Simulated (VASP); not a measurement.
## K: relaxation of cell and atoms with PBEsol

Crystal: K.

```xyz
4
Lattice="3.6514 0.0000 0.0000 -1.8257 3.1622 0.0000 0.0000 0.0000 11.8565" Properties=species:S:1:pos:R:3 pbc="T T T"
K     0.0000    0.0000    0.0000
K     0.0000    2.1081    8.8924
K     0.0000    0.0000    5.9282
K     1.8257    1.0541    2.9641
```

This isn't the form of K at room conditions, which is bcc.

| Property | Result |
| --- | --- |
| Program | VASP 6.6.1 |
| Task | relaxation of cell and atoms |
| Functional | PBEsol |
| Potentials or basis | VASP PAW PBE potentials, release 64 (K_sv) |
| Cutoff | 600 eV |
| k mesh | 12 × 12 × 4 |
| Occupations | gaussian, width 0.1 eV |
| Spin | no spin polarisation |
| Target pressure | 15 GPa |
| Dipole correction | no |
| Further INCAR settings | ALGO = Fast; EDIFF = 1e-06; IBRION = 2; EDIFFG = -0.008; NSW = 70; ISIF = 3 |

- Relaxed volume: 29.49 Å³/atom
- Relaxed cell: a = 3.454 Å, b = 3.454 Å, c = 11.419 Å, α = 90.00°, β = 90.00°, γ = 120.00°
- Space group after relaxing (to 0.1 Å): P6_3/mmc (No. 194)
- Energy change on relaxing (the run minimises the enthalpy): +369.8 meV/atom
- Ionic steps: 7
- Pressure after relaxing: 15.0 GPa
- Band gap on the k mesh: zero (bands 18 and 19 overlap by 2.94 eV)

The path:
| step | energy change (eV) | largest force (eV/Å) | pressure (GPa) | volume (Å³) |
| --- | --- | --- | --- | --- |
| 1 | 0.0000 | 0.0000 | 10.24 | 136.90 |
| 2 | 1.5033 | 0.0000 | 15.10 | 117.72 |
| 3 | 1.4712 | 0.0000 | 15.00 | 118.06 |
| 4 | 1.4720 | 0.0000 | 14.99 | 118.04 |
| 5 | 1.4751 | 0.0000 | 14.99 | 118.00 |
| 6 | 1.4841 | 0.0000 | 14.96 | 117.91 |
| 7 | 1.4791 | 0.0000 | 14.97 | 117.96 |

Final structure:
```
K
1.0
     3.45367    0.00000    0.00000
    -1.72683    2.99096    0.00000
     0.00000    0.00000   11.41923
K
4
Direct
  0.00000 0.00000 0.00000
  0.33333 0.66667 0.75000
  0.00000 0.00000 0.50000
  0.66667 0.33333 0.25000
```

Levels at points of the mesh, in eV from the Fermi level:
| k point | band 15 | band 16 | band 17 | band 18 | band 19 | band 20 | band 21 | band 22 |
| --- | --- | --- | --- | --- | --- | --- | --- | --- |
| (0.00, 0.00, 0.00) | -15.29 | -15.29 | -3.46 | -1.95 | -1.95 | -0.14 | 1.79 | 2.86 |
| (0.50, 0.00, 0.00) | -15.47 | -15.43 | -0.25 | -0.19 | 0.28 | 0.44 | 1.22 | 1.45 |
| (0.00, 0.00, 0.50) | -15.31 | -15.31 | -3.04 | -3.04 | -0.72 | -0.72 | 2.08 | 2.08 |
| (0.50, 0.00, 0.50) | -15.46 | -15.46 | -0.02 | -0.02 | 0.09 | 0.09 | 1.31 | 1.31 |

It took 29 min on 1 thread of Oxide Virtual Turin-like Processor, on a shared host, peak memory 0.36 GiB.

Caveat: the cell is relaxed towards a set pressure, so the run minimises the enthalpy, not the energy; the PAW data sets were made with another functional, which shifts forces and pressure a little.
